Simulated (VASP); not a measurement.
The system is KF.

```
K F
1.0
     0.00000    2.65896    2.65896
     2.65896    0.00000    2.65896
     2.65896    2.65896    0.00000
K F
1 1
Direct
  0.00000 0.00000 0.00000
  0.50000 0.50000 0.50000
```

Base run:

* Program: VASP 6.6.1
* Functional: PBE0
* Potentials or basis: VASP PAW PBE potentials, release 64 (K_sv, F)
* Cutoff: 520 eV
* k mesh: 6 × 6 × 6
* Occupations: gaussian, width 0.01 eV
* Spin: no spin polarisation

Its results: band gap on the k mesh 9.02 eV; pressure 1.0 GPa.

Question: The run is repeated on the same cell with these changes: functional from PBE0 to HSE06; further incar settings from ALGO = Normal; EDIFF = 1e-07; NBANDS = 15 to ALGO = Normal; EDIFF = 1e-06; NBANDS = 15. What comes out?

Answer: Band gap on the k mesh 8.24 eV; pressure 1.1 GPa.

Caveats: the PAW data sets were made with another functional, which shifts forces and pressure a little.

Wall time of the runs with 2 atoms in the input: HSE06 single point, 41 min; PBE0 single point, 43 min. They ran on one MPI rank of Intel Xeon Platinum 8259CL (Skylake/Cascade Lake). The times give a sense of scale, and aren't a controlled comparison. The hosts were shared, so the times are rough.
